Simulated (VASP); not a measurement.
# InSb in VASP: a series of runs

The runs below take InSb through single point, with PBE+D3(BJ).

All numbers are computed with VASP 6.6.1; they aren't measurements. Logs are shortened: lines on timing, memory, paths and dates and some standing lists are left out, and cuts for length are marked.

**1. The cell of the first run**

The cell holds a slab with vacuum, 4 atoms: a = 4.645 Å, b = 4.645 Å, c = 19.049 Å, α = 90.00°, β = 90.00°, γ = 120.00°.

**2. Single point, PBE+D3(BJ) (layers slid over each other)**

The input, INCAR:

```
PREC     = Accurate       # precision mode
ENCUT    = 400            # plane-wave cutoff, eV
EDIFF    = 1E-6           # SCF threshold, eV
ISMEAR   = 0              # smearing method
SIGMA    = 0.05           # smearing width, eV
LREAL    = F              # projectors in reciprocal space
LASPH    = T              # aspherical terms in the spheres
NELM     = 120            # most SCF steps
ALGO     = Normal         # electronic algorithm
ISIF     = 2              # what is computed and relaxed
LWAVE    = F              # write WAVECAR
LCHARG   = T              # write CHGCAR
LDIPOL   = T            
IDIPOL   = 3            
DIPOL    = 0.5 0.5 0.369
GGA      = PE             # functional
IVDW     = 12             # dispersion correction
LELF     = T              # ELF
LVHAR    = T            
LVACPOTAV= T            
NBANDS   = 26             # bands
GGA_COMPAT= F            
NELMDL   = -8
```

The input, KPOINTS:

```
regular mesh
0
Gamma
  6 6 1
```

The input, POSCAR:

```
InSb
1.0
    4.6453219063      0.0000000000      0.0000000000
   -2.3226609532      4.0229667796      0.0000000000
    0.0000000000      0.0000000000     19.0491162848
In Sb
2 2
Direct
    0.3333333333      0.6666666667      0.2768925374
    0.2222222222      0.7777777778      0.5012892011
    0.6666666667      0.3333333333      0.2362314310
    0.5555555556      0.4444444444      0.4606280948
```

Potentials or basis: VASP PAW PBE potentials, release 64 (In_d, Sb).

Started as:

```console
cat potpaw_PBE.64/In_d/POTCAR potpaw_PBE.64/Sb/POTCAR > POTCAR
mpirun -np 1 vasp_std > vasp.out
```

OUTCAR:

```text
PREC = Accurate
   ENCUT = 400
   EDIFF = 1E-6
   ISMEAR = 0
   LREAL = F
   LASPH = T
   NELM = 120
   ISIF = 2
   GGA = PE
   IVDW = 12
   NELMDL = -8
 IVDW          = 12

 ion  position               nearest neighbor table
   1  0.333  0.667  0.277-   3 2.79   3 2.79   3 2.79
   2  0.222  0.778  0.501-   4 2.79   4 2.79   4 2.79
   3  0.667  0.333  0.236-   1 2.79   1 2.79   1 2.79
   4  0.556  0.444  0.461-   2 2.79   2 2.79   2 2.79

  LATTYP: Found a hexagonal cell.
 ALAT       =     4.6453219063
 C/A-ratio  =     4.1007096320

  Lattice vectors:

 A1 = (   4.6453219063,   0.0000000000,   0.0000000000)
 A2 = (  -2.3226609532,   4.0229667796,   0.0000000000)
 A3 = (   0.0000000000,   0.0000000000,  19.0491162848)

Analysis of symmetry for initial positions (statically):
=====================================================================
 Subroutine PRICEL returns:
 Original cell was already a primitive cell.

 Routine SETGRP: Setting up the symmetry group for a
 hexagonal supercell.

 Subroutine GETGRP returns: Found  2 space group operations
 (whereof  2 operations were pure point group operations)
 out of a pool of 24 trial point group operations.

The static configuration has the point symmetry C_1h.

Analysis of symmetry for dynamics (positions and initial velocities):
=====================================================================
 Subroutine PRICEL returns:
 Original cell was already a primitive cell.

 Routine SETGRP: Setting up the symmetry group for a
 hexagonal supercell.

 Subroutine GETGRP returns: Found  2 space group operations
 (whereof  2 operations were pure point group operations)
 out of a pool of 24 trial point group operations.

The dynamic configuration has the point symmetry C_1h.

 Subroutine INISYM returns: Found  2 space group operations
 (whereof  2 operations are pure point group operations),
 and found     1 'primitive' translations

----------------------------------------------------------------------------------------

                                     Primitive cell

  volume of cell :     355.9894

  direct lattice vectors                    reciprocal lattice vectors
     4.645321906  0.000000000  0.000000000     0.215270334  0.124286385  0.000000000
    -2.322660953  4.022966780  0.000000000     0.000000000  0.248572771  0.000000000
     0.000000000  0.000000000 19.049116285     0.000000000  0.000000000  0.052495874

  length of vectors
     4.645321906  4.645321906 19.049116285     0.248572771  0.248572771  0.052495874

  position of ions in fractional coordinates (direct lattice)
     0.333333333  0.666666667  0.276892537
     0.222222222  0.777777778  0.501289201
     0.666666667  0.333333333  0.236231431
     0.555555556  0.444444444  0.460628095

  ion indices of the primitive-cell ions
   primitive index   ion index
                 1           1
                 2           2
                 3           3
                 4           4

----------------------------------------------------------------------------------------

 KPOINTS: regular mesh

Automatic generation of k-mesh.
 Grid dimensions read from file:
 generate k-points for:    6    6    1

 Generating k-lattice:

  Cartesian coordinates                     Fractional coordinates (reciprocal lattice)
     0.035878389  0.020714398  0.000000000     0.166666667  0.000000000  0.000000000
     0.000000000  0.041428795  0.000000000     0.000000000  0.166666667  0.000000000
     0.000000000  0.000000000  0.052495874     0.000000000  0.000000000  1.000000000

  Length of vectors
     0.041428795  0.041428795  0.052495874

  Shift w.r.t. Gamma in fractional coordinates (k-lattice)
     0.000000000  0.000000000  0.000000000

 Subroutine IBZKPT returns following result:
 ===========================================

 Found     13 irreducible k-points:

 Following reciprocal coordinates:
            Coordinates               Weight
  0.000000  0.000000  0.000000      1.000000
  0.166667  0.000000  0.000000      4.000000
 -0.166667  0.166667  0.000000      2.000000
  0.333333 -0.000000  0.000000      4.000000
 -0.333333  0.333333  0.000000      2.000000
  0.500000  0.000000  0.000000      2.000000
  0.500000  0.500000  0.000000      1.000000
  0.166667  0.166667  0.000000      2.000000
 -0.166667  0.333333  0.000000      4.000000
  0.333333  0.166667  0.000000      4.000000
 -0.166667  0.500000  0.000000      4.000000
  0.500000  0.333333  0.000000      4.000000
  0.333333  0.333333  0.000000      2.000000
   k-points           NKPTS =     13   k-points in BZ     NKDIM =     13   number of bands    NBANDS=     26
   number of dos      NEDOS =    301   number of ions     NIONS =      4
   total plane-waves  NPLWV = 113400
   dimension x,y,z NGX =    30 NGY =   30 NGZ =  126
   dimension x,y,z NGXF=    60 NGYF=   60 NGZF=  252
   ions per type =               2   2
   NGX,Y,Z   is equivalent  to a cutoff of  10.74, 10.74, 11.00 a.u.
   NGXF,Y,Z  is equivalent  to a cutoff of  21.47, 21.47, 21.99 a.u.
 SYSTEM =  unknown system
   PREC   = accura    normal or accurate (medium, high low for compatibility)
   ISTART =      0    job   : 0-new  1-cont  2-samecut
   ICHARG =      2    charge: 1-file 2-atom 10-const
   ISPIN  =      1    spin polarized calculation?
   LNONCOLLINEAR =      F non collinear calculations
   LSORBIT =      F    spin-orbit coupling
   LASPH  =      T    aspherical Exc in radial PAW
   ENCUT  =  400.0 eV  29.40 Ry    5.42 a.u.   7.58  7.58 31.06*2*pi/ulx,y,z
   NELM   =    120;   NELMIN=  2; NELMDL= -8     # of ELM steps
   EDIFF  = 0.1E-05   stopping-criterion for ELM
   LREAL  =      F    real-space projection
   EDIFFG = 0.1E-04   stopping-criterion for IOM
   NSW    =      0    number of steps for IOM
   IBRION =     -1    ionic relax: 0-MD 1-quasi-New 2-CG
   NFREE  =      0    steps in history (QN), initial steepest desc. (CG)
   ISIF   =      2    stress and relaxation
   ISYM   =      2    0-nonsym 1-usesym 2-fastsym
   POTIM  = 0.5000    time-step for ionic-motion
   TEBEG  =    0.0;   TEEND  =   0.0 temperature during run
   PSTRESS=    0.0 pullay stress
   NELECT =      36.0000    total number of electrons
   NUPDOWN=      -1.0000    fix difference up-down
   EMIN   =  10.00;   EMAX   =-10.00  energy-range for DOS
   EFERMI =   0.00;   METHOD = LEGACY
   ISMEAR =     0;   SIGMA  =   0.05  broadening in eV -4-tet -1-fermi 0-gaus
   EFERMI_NEDOS =   21; number of points for ismear=-14 and -15
   IALGO  =     38    algorithm
   IMIX   =      4    mixing-type and parameters
     AMIX     =   0.40;   BMIX     =  1.00
     AMIX_MAG =   1.60;   BMIX_MAG =  1.00
  volume/ion in A,a.u.               =      89.00       600.58
  Fermi-wavevector in a.u.,A,eV,Ry     =   0.762717  1.441326  7.915011  0.581737
  Thomas-Fermi vector in A             =   1.862240
   LORBIT       =      0    0 simple, 1 ext, 2 COOP (PROOUT), +10 PAW based schemes
   GGA     = PE    functional components
   LHFCALC =     F    Hartree Fock is set to
   AEXX    =    0.0000 exact exchange contribution
   IVDW    =    12    specifies the selected vdW correction
   LEPSILON=     F    determine dielectric tensor
   LRPA    =     F    only Hartree local field effects (RPA)
 non-spin polarized calculation
 Gauss-broadening in eV      SIGMA  =   0.05
  energy-cutoff  :      400.00
  volume of cell :      355.99
 maximum number of plane-waves:      6493
   NGX = 15   NGY = 15   NGZ = 63

 number of electron      36.0000002 magnetization

 dipolmoment           0.000000      0.000000     -0.117243 electrons x Angstroem

 Free energy of the ion-electron system (eV)
  ---------------------------------------------------
  ext. energy  EPLUGINS =         0.00000000
  ---------------------------------------------------
  free energy    TOTEN  =       -12.38489203 eV

  energy without entropy =      -12.38483395  energy(sigma->0) =      -12.38486299

 E-fermi :  -0.7837     XC(G=0):  -4.1208

 val. band max:       -0.8831554880   @ k =   0.3333   0.3333   0.0000
 cond. band min:      -0.6924774017   @ k =   0.0000   0.0000   0.0000
 fundamental gap:      0.1906780863
 Fermi energy:        -0.7837357387

 k-point     1 :       0.0000    0.0000    0.0000
  band No.  band energies     occupation
      1     -15.6757      2.00000
      2     -15.6185      2.00000
      3     -15.6146      2.00000
      4     -15.5527      2.00000
      5     -15.5425      2.00000
      6     -15.2026      2.00000
[... 18 lines left out ...]
     25       3.0863      0.00000
     26       3.1847      0.00000

 k-point     2 :       0.1667    0.0000    0.0000
  band No.  band energies     occupation
      1     -15.6712      2.00000
      2     -15.6222      2.00000
      3     -15.6154      2.00000
      4     -15.5539      2.00000
      5     -15.5387      2.00000
      6     -15.1983      2.00000
[... 18 lines left out ...]
     25       3.3992      0.00000
     26       3.4820      0.00000

 k-point     3 :      -0.1667    0.1667    0.0000
  band No.  band energies     occupation
      1     -15.6731      2.00000
      2     -15.6231      2.00000
      3     -15.6137      2.00000
      4     -15.5469      2.00000
      5     -15.5447      2.00000
      6     -15.1979      2.00000
[... 18 lines left out ...]
     25       3.2736      0.00000
     26       3.5485      0.00000

 k-point     4 :       0.3333   -0.0000    0.0000
  band No.  band energies     occupation
      1     -15.6652      2.00000
      2     -15.6313      2.00000
      3     -15.6135      2.00000
      4     -15.5578      2.00000
      5     -15.5281      2.00000
      6     -15.1925      2.00000
[... 18 lines left out ...]
     25       4.4494      0.00000
     26       4.5175      0.00000
[... 177 lines left out ...]
      1     -15.6635      2.00000
      2     -15.6336      2.00000
      3     -15.6139      2.00000
      4     -15.5566      2.00000
      5     -15.5256      2.00000
      6     -15.1879      2.00000
[... 18 lines left out ...]
     25       4.5019      0.00000
     26       4.9053      0.00000

 k-point    12 :       0.5000    0.3333    0.0000
  band No.  band energies     occupation
      1     -15.6689      2.00000
      2     -15.6301      2.00000
      3     -15.6138      2.00000
      4     -15.5516      2.00000
      5     -15.5289      2.00000
      6     -15.1863      2.00000
[... 18 lines left out ...]
     25       4.3875      0.00000
     26       4.8907      0.00000

 k-point    13 :       0.3333    0.3333    0.0000
  band No.  band energies     occupation
      1     -15.6613      2.00000
      2     -15.6341      2.00000
      3     -15.6154      2.00000
      4     -15.5551      2.00000
      5     -15.5262      2.00000
      6     -15.1829      2.00000
[... 18 lines left out ...]
     25       4.2836      0.00000
     26       4.9661      0.00000

------------------------ aborting loop because EDIFF is reached ----------------------------------------

 Edisp (eV)   -0.81644

 E8    (eV) :    -0.4058

  FORCE on cell =-STRESS in cart. coord.  units (eV):
  Direction    XX          YY          ZZ          XY          YZ          ZX
  --------------------------------------------------------------------------------------
  -------------------------------------------------------------------------------------
  Total      -0.04186     0.01099    -0.30837     0.04577     0.35118    -0.60826
  in kB      -0.18839     0.04948    -1.38784     0.20600     1.58054    -2.73757
  external pressure =       -0.51 kB  Pullay stress =        0.00 kB

 VOLUME and BASIS-vectors are now :
 -----------------------------------------------------------------------------
  energy-cutoff  :      400.00
  volume of cell :      355.99
      direct lattice vectors                 reciprocal lattice vectors
     4.645321906  0.000000000  0.000000000     0.215270334  0.124286385  0.000000000
    -2.322660953  4.022966780  0.000000000     0.000000000  0.248572771  0.000000000
     0.000000000  0.000000000 19.049116285     0.000000000  0.000000000  0.052495874

 POSITION                                       TOTAL-FORCE (eV/Angst)
 -----------------------------------------------------------------------------------
     -0.00000      2.68198      5.27456         0.008475     -0.004893      0.221162
     -0.77422      3.12897      9.54912         0.091369     -0.052752      0.115792
      2.32266      1.34099      4.50000         0.152022     -0.087770     -0.098116
      1.54844      1.78799      8.77456        -0.251867      0.145415     -0.238839
 -----------------------------------------------------------------------------------
    total drift:                                0.000211     -0.000121     -0.000382

  FREE ENERGIE OF THE ION-ELECTRON SYSTEM (eV)
  ---------------------------------------------------
  free  energy   TOTEN  =       -13.2013337576 eV

  energy  without entropy=      -13.2012756805  energy(sigma->0) =      -13.20130472

 vacuum level on the upper side and lower side of the slab         3.045         4.180
```

Wall time 5.6 min (1 thread of Intel Xeon 8259CL, shared host); peak memory 0.37 GiB.

What came out:

```yaml
Free_energy: -13.2013 eV
Largest_force: 0.376 eV/Å
Band_gap_on_the_k_mesh: 0.19 eV (least direct gap 0.29 eV)
Dispersion_energy_per_atom: -0.204 eV
```

Forces in eV/Å, atoms in the order of the input:
```
In   0.008 -0.005  0.221
In   0.091 -0.053  0.116
Sb   0.152 -0.088 -0.098
Sb  -0.252  0.145 -0.239
```

Caveat: the cell differs from its parent crystal (layers slid over each other); spin-orbit coupling is left out, which moves the levels of the heavy elements.

(Continued in part 2 of 3.)
